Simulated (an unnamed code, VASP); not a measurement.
**S: VASP beside the unnamed code**

```xyz
1
Lattice="0.0000 2.0442 1.9445 2.0442 0.0000 1.9445 2.0442 2.0442 0.0000" Properties=species:S:1:pos:R:3 pbc="T T T"
S     0.0000    0.0000    0.0000
```

Change from the starting cell: strain +0.025 along x and y, -0.025 along z, atoms carried along.

Alike in both runs: task single point; functional PBEsol; k mesh 20 × 20 × 20; occupations gaussian, width 0.15 eV; no spin polarisation.

```csv
,VASP,unnamed code
version,VASP 6.6.1,unnamed code
potentials or method,"VASP PAW PBE potentials, release 64 (S)","scalar-relativistic, plane waves, PAW"
plane-wave cutoff (eV),520,420
valence electrons in the cell,6,6
```

VASP gave:

```
gap on the k mesh at the Fermi level (eV)                     : none
pressure (GPa)                                                : -6.8
traceless stress, the component that is largest in VASP (GPa) : -2.56
```

What did the unnamed code give for the same quantities?

gap on the k mesh at the Fermi level (eV): none; pressure (GPa): -6.9; traceless stress, the component that is largest in VASP (GPa): -2.57.

VASP's potentials were made for PBE, not for PBEsol. A gap of «none» marks a metal or a gap that the smearing closes. The functional is the same, so the differences come from potentials, cutoffs and numerics.
